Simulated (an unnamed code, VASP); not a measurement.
**HfO2 in VASP and in the unnamed code**

Contents of INCAR:

```
ALGO = Normal
EDIFF = 1E-8
ENCUT = 520
GGA = PE
GGA_COMPAT = F
ISIF = 2
ISMEAR = -1
KPAR = 4
LASPH = T
LCHARG = F
LEFG = T
LMAXMIX = 4
LNONCOLLINEAR = T
LORBIT = 11
LORBMOM = T
LREAL = F
LSORBIT = T
LWAVE = F
MAGMOM = 0 0 0 0 0 0 0 0 0 0 0 0 0 0 0 0 0 0 0 0 0 0 0 0 0 0 0 0 0 0 0 0 0 0 0 0
NBANDS = 110
NELM = 150
PREC = Accurate
SIGMA = 0.02
```

Contents of KPOINTS:

```
k-points
0
Gamma
  5 5 5
```

The input POSCAR:

```
HfO2
1.0
    5.1180000000      0.0000000000      0.0000000000
    0.0000000000      5.1857000000      0.0000000000
   -0.8586630598      0.0000000000      5.2138671406
Hf O
4 8
Direct
    0.2767005638      0.0418826008      0.2081301441
    0.7232994362      0.5418826008      0.2918698559
    0.7232994362      0.9581173992      0.7918698559
    0.2767005638      0.4581173992      0.7081301441
    0.4465506243      0.7583829784      0.4802694343
    0.5534493757      0.2583829784      0.0197305657
    0.5534493757      0.2416170216      0.5197305657
    0.4465506243      0.7416170216      0.9802694343
    0.0726412683      0.3392495111      0.3389486829
    0.9273587317      0.8392495111      0.1610513171
    0.9273587317      0.6607504889      0.6610513171
    0.0726412683      0.1607504889      0.8389486829
```

Input for the unnamed code:

```yaml
crystal:
  lattice:
    - [5.118, 0.0, 0.0]
    - [0.0, 5.1857, 0.0]
    - [-0.8586630598, 0.0, 5.2138671406]
  atoms:
    - { symbol: Hf, position: [0.2767005638, 0.0418826008, 0.2081301441] }
    - { symbol: Hf, position: [0.7232994362, 0.5418826008, 0.2918698559] }
    - { symbol: Hf, position: [0.7232994362, 0.9581173992, 0.7918698559] }
    - { symbol: Hf, position: [0.2767005638, 0.4581173992, 0.7081301441] }
    - { symbol: O, position: [0.4465506243, 0.7583829784, 0.4802694343] }
    - { symbol: O, position: [0.5534493757, 0.2583829784, 0.0197305657] }
    - { symbol: O, position: [0.5534493757, 0.2416170216, 0.5197305657] }
    - { symbol: O, position: [0.4465506243, 0.7416170216, 0.9802694343] }
    - { symbol: O, position: [0.0726412683, 0.3392495111, 0.3389486829] }
    - { symbol: O, position: [0.9273587317, 0.8392495111, 0.1610513171] }
    - { symbol: O, position: [0.9273587317, 0.6607504889, 0.6610513171] }
    - { symbol: O, position: [0.0726412683, 0.1607504889, 0.8389486829] }
kpoints:
  mp_grid: { grid: [5, 5, 5] }
scf:
  occupations: { method: fermi_dirac, width: 0.02 }
hamiltonian:
  xc: pbe
  pseudopotentials: { kind: paw_fr, frozen_core: stored }
output:
  forces: true
  stress: true
  populations: true
  efg: { quadrupole_moments_barn: { Hf: 3.365, O: -0.02558 } }
magnetization:
  noncollinear: true
  spin_orbit: true
```

Alike in both runs: task electric field gradients; functional PBE; k mesh 5 × 5 × 5; occupations fermi-dirac, width 0.02 eV; non-collinear spin, spin-orbit coupling.

|  | VASP | unnamed code |
| --- | --- | --- |
| version | VASP 6.6.1 | unnamed code |
| potentials or method | VASP PAW PBE potentials, release 64 (Hf_pv, O) | plane-wave PAW |
| plane-wave cutoff (eV) | 520 | 420 |
| valence electrons in the cell | 88 | 152 |

|  | VASP | unnamed code | unnamed code less VASP |
| --- | --- | --- | --- |
| pressure (GPa) | 1.8 | 4.6 | +2.80 |
| traceless stress, the component that is largest in VASP (GPa) | 0.53 | 0.54 | +0.015 |
| rms of the force components (eV/Å) | 0.031 | 0.005 | -0.0267 |
| size of Vzz on the site where it differs most (V/Å²) | 105.6 | 121.9 | +16.33 |

Atom by atom the forces differ by 0.028 eV/Å (rms over components). With one functional, cell and mesh, what is left measures potentials, basis and numerics. VASP's potentials hold 88 valence electrons a cell and the unnamed code's 152, so a difference there can come from the potentials and not from the codes.

Run times:

- unnamed code: 203 s of wall time on 1 thread of an Intel Xeon 6975P-C (Granite Rapids), started by `dft run input.yaml --threads 1 --pin off --max-ram 3072MiB --backend cpu --events-out ev --progress --plain --runs-dir out`.

Each run was timed once on a host shared with other jobs, which can slow it. A time includes anything else that the run computed. The unnamed code was a development build. These times show the scale of the cost.
